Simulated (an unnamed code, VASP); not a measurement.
Two plane-wave programs on OsPdC4N4

The input INCAR:

```
SYSTEM = OsPdC4N4
PREC = Accurate
ENCUT = 700
EDIFF = 1E-6
ISMEAR = 0
SIGMA = 0.1
LREAL = .FALSE.
LASPH = .TRUE.
NELM = 200
ALGO = Normal
ISIF = 2
LWAVE = .FALSE.
LCHARG = .TRUE.
ISPIN = 2
MAGMOM = 0 1 0 0 0 0 0 0 0 0
LORBIT = 11
LMAXMIX = 4
GGA = PE
LELF = .TRUE.
LVHAR = .TRUE.
NBANDS = 50
GGA_COMPAT = .FALSE.
```

File KPOINTS:

```
regular mesh
0
G
  4 4 4
  0 0 0
```

File POSCAR:

```
OsPdC4N4
1.0
    5.8843539400      0.0000000000      0.0000000000
    0.0000000000      5.8843539400      0.0000000000
    0.0000000000      0.0000000000      5.8843539400
Pd Os C N
1 1 4 4
Direct
    0.5000000000      0.5000000000      0.5000000000
    0.0000000000      0.0000000000      0.0000000000
    0.1860282600      0.1860282600      0.1860282600
    0.1860282600      0.8139717400      0.8139717400
    0.8139717400      0.1860282600      0.8139717400
    0.8139717400      0.8139717400      0.1860282600
    0.3008241800      0.3008241800      0.3008241800
    0.3008241800      0.6991758200      0.6991758200
    0.6991758200      0.3008241800      0.6991758200
    0.6991758200      0.6991758200      0.3008241800
```

Input for the unnamed code:

```yaml
crystal:
  lattice:
    - [5.88435394, 0.0, 0.0]
    - [0.0, 5.88435394, 0.0]
    - [0.0, 0.0, 5.88435394]
  atoms:
    - { symbol: Pd, position: [0.5, 0.5, 0.5] }
    - { symbol: Os, position: [0.0, 0.0, 0.0], spin: 1.0 }
    - { symbol: C, position: [0.18602826, 0.18602826, 0.18602826] }
    - { symbol: C, position: [0.18602826, 0.81397174, 0.81397174] }
    - { symbol: C, position: [0.81397174, 0.18602826, 0.81397174] }
    - { symbol: C, position: [0.81397174, 0.81397174, 0.18602826] }
    - { symbol: "N", position: [0.30082418, 0.30082418, 0.30082418] }
    - { symbol: "N", position: [0.30082418, 0.69917582, 0.69917582] }
    - { symbol: "N", position: [0.69917582, 0.30082418, 0.69917582] }
    - { symbol: "N", position: [0.69917582, 0.69917582, 0.30082418] }
basis:
  ecutwfc: 420
kpoints:
  mp_grid: { grid: [4, 4, 4] }
hamiltonian:
  xc: pbe
scf:
  occupations: { method: gaussian, width: 0.1 }
  lower_state_search: "off"
output:
  forces: true
  stress: true
  eigenvalues: true
  populations: true
magnetization:
  spin_polarized: true
```

Alike in both runs: task single point; functional PBE; k mesh 4 × 4 × 4; occupations gaussian, width 0.1 eV; collinear spin.

|  | VASP | unnamed code |
| --- | --- | --- |
| version | VASP 6.6.1 | unnamed code |
| potentials or method | VASP PAW PBE potentials, release 64 (Pd_sv_GW, Os_sv_GW, C, N) | scalar-relativistic, plane waves, PAW |
| plane-wave cutoff (eV) | 700 | 420 |
| valence electrons in the cell | 70 | 70 |

|  | VASP | unnamed code | unnamed code less VASP |
| --- | --- | --- | --- |
| gap on the k mesh at the Fermi level (eV) | 0.37 | 0.37 | +0.001 |
| least direct gap on the mesh (eV) | 0.58 | 0.58 | +0.003 |
| pressure (GPa) | 4.5 | 4.4 | -0.17 |
| rms of the force components (eV/Å) | 0.825 | 0.646 | -0.1788 |
| net moment per atom (μB) | 0.00 | 0.00 | 0.000 |

Atom by atom the forces differ by 0.179 eV/Å (rms over components). The unnamed code's warnings: seeded moment not kept.

Neither program's run includes spin-orbit coupling. Noted on VASP's run: the standard files for N, O and F lose accuracy on very short bonds.

Cost of the runs:

- unnamed code: 19 s of wall time on 1 thread of an Intel Xeon Platinum 8488C (Sapphire Rapids), started by `dft run input.yaml --threads 1 --pin off --max-ram 2560MiB --backend cpu --events-out ev --progress --plain --runs-dir out`.

Each time is that of a single run on a shared host, so it is rough. A time includes anything else that the run computed. The unnamed code was a development build.
